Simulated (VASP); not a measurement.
## Li: single point with LDA

Li:

```
Li
1.0
     1.51885    0.87691    7.43339
    -1.51885    0.87691    7.43339
     0.00000   -1.75381    7.43339
Li
3
Direct
  0.00000 0.00000 0.00000
  0.22200 0.22200 0.22200
  0.77800 0.77800 0.77800
```

```yaml
Program: VASP 6.6.1
Task: single point
Functional: LDA
Potentials_or_basis: VASP PAW LDA potentials, release 64 (Li_sv)
Cutoff: 520 eV
k_mesh: 12 × 12 × 12
Occupations: fermi-dirac, width 0.08 eV
Spin: no spin polarisation
```

| Property | Result |
| --- | --- |
| Largest force | 0.010 eV/Å |
| Band gap on the k mesh | zero (an odd number of electrons rules out a gap without spin polarisation) |

Forces on the atoms (eV/Å):
```
Li   0.000  0.000  0.000
Li   0.000  0.000  0.010
Li   0.000  0.000 -0.010
```

Levels at points of the mesh, in eV from the Fermi level:
```
           k point  band 2  band 3  band 4  band 5  band 6  band 7  band 8  band 9
(0.00, 0.00, 0.00)  -45.56  -45.55   -3.51   -1.56   -1.56    5.80    5.82   12.83
(0.50, 0.00, 0.00)  -45.55  -45.54   -0.06    0.86    1.05    3.86    3.96    4.58
(0.50, 0.50, 0.00)  -45.55  -45.54    0.24    0.32    1.20    3.36    4.49    5.64
(0.50, 0.50, 0.50)  -45.57  -45.55   -3.02   -3.01   -0.01    3.06   10.61   10.66
```

It took 14 min on 1 thread of Intel Xeon 8259CL, on a shared host, peak memory 0.38 GiB.
